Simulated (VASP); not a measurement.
Set up this calculation in VASP 6.6.1, as the native input.

| Quantity | Value |
| --- | --- |
| Task | electric field gradients |
| Functional | PBEsol |
| Potentials or basis | VASP PAW PBE potentials, release 64 (Sn_d, As) |
| Cutoff | 400 eV |
| k mesh | 13 × 13 × 13 |
| Occupations | fermi-dirac, width 0.05 eV |
| Spin | no spin polarisation |
| Dipole correction | no |
| Further INCAR settings | ALGO = Normal; EDIFF = 1e-08; NBANDS = 16 |

The structure of SnAs lies in POSCAR:

```
SnAs
1.0
    0.0000000000      2.8565745416      2.8565745416
    2.8565745416      0.0000000000      2.8565745416
    2.8565745416      2.8565745416      0.0000000000
Sn As
1 1
Direct
    0.0000000000      0.0000000000      0.0000000000
    0.5000000000      0.5000000000      0.5000000000
```

The input as run:

INCAR

```
SYSTEM = SnAs
  PREC = Accurate
  ENCUT = 400
  EDIFF = 1E-8
  ISMEAR = -1
  SIGMA = 0.05
  LREAL = .FALSE.
  LASPH = .TRUE.
  NELM = 120
  ALGO = Normal
  ISIF = 2
  LWAVE = .FALSE.
  LCHARG = .FALSE.
  GGA = PS
  LEFG = .TRUE.
  NBANDS = 16
  GGA_COMPAT = .FALSE.
```

KPOINTS

```
regular mesh
0
G
  13 13 13
  0 0 0
```

Potentials or basis: VASP PAW PBE potentials, release 64 (Sn_d, As).

Launch:

```sh
$ cat potpaw_PBE.64/Sn_d/POTCAR potpaw_PBE.64/As/POTCAR > POTCAR
$ mpirun -np 1 vasp_std > vasp.out
```

It gave:

* Pressure: 0.1 GPa
* Band gap on the k mesh: zero (an odd number of electrons rules out a gap without spin polarisation)
* Largest electric field gradient by atom: under 0.05 V/Å² on every atom

Caveat: the PAW data sets were made with another functional, which shifts forces and pressure a little; spin-orbit coupling is left out, which moves the levels of the heavy elements; an odd number of electrons without spin polarisation forces a metal; a magnetic or distorted state may lie lower.

Wall time 45 s on 1 thread of Intel(R) Xeon(R) Platinum 8259CL CPU @ 2.50GHz (Skylake/Cascade Lake), on a shared host, peak memory 0.18 GiB.
